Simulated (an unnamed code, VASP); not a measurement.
Nb: VASP beside the unnamed code

```
CELL_PARAMETERS angstrom
6.60000 0.00000 0.00000
0.00000 6.60000 0.00000
0.00000 0.00000 6.60000
ATOMIC_POSITIONS crystal
Nb 0.99973 0.00791 0.01524
Nb 0.49973 0.00664 0.01440
Nb 0.99935 0.50731 0.01396
Nb 0.99952 0.00765 0.51439
Nb 0.29343 0.21898 0.22642
Nb 0.49981 0.50787 0.01414
Nb 0.49970 0.00730 0.51463
Nb 0.72350 0.24057 0.24746
Nb 0.04171 0.39007 0.39629
Nb 0.25058 0.75196 0.27049
Nb 0.25123 0.26374 0.75894
Nb 0.49916 0.50812 0.51415
Nb 0.74837 0.75147 0.27006
Nb 0.74777 0.26323 0.75817
Nb 0.27466 0.77514 0.78185
Nb 0.70808 0.79596 0.80176
Nb 0.95804 0.62334 0.63018
```

Alike in both runs: functional PBE; k mesh 2 × 2 × 2; occupations fermi-dirac, width 0.15 eV; no spin polarisation.

The unnamed code relaxed the structure, and its values are those at the end. VASP's run is a single point on that final structure, the one shown.

|  | VASP | unnamed code |
| --- | --- | --- |
| version | VASP 6.6.1 | unnamed code |
| potentials or method | VASP PAW PBE potentials, release 64 (Nb_sv) | scalar-relativistic, plane waves, PAW |
| plane-wave cutoff (eV) | 520 | 420 |
| valence electrons in the cell | 221 | 221 |

```tsv
	VASP	unnamed code	unnamed code less VASP
rms of the force components (eV/Å)	0.017	0.017	+0.0001
```

The k mesh is coarse, so the values compare programs but aren't converged.

Time and hardware:

|  | VASP | unnamed code |
| --- | --- | --- |
| wall time | not given | 62 s |
| run on | 1 core | 2 threads |
| processor | Intel Xeon Platinum 8559C (Emerald Rapids) | Intel Xeon at 2.6 GHz (Ice Lake) |
| launch command | `mpirun -np 1 vasp_std > vasp.out` | `dft run input.yaml --threads 2 --pin off --max-ram 5120MiB --backend cpu --events-out ev --progress --plain --runs-dir out` |

Each time is that of a single run on a shared host, so it is rough. The unnamed code's time covers its whole relaxation, of 13 steps. The unnamed code was a development build.
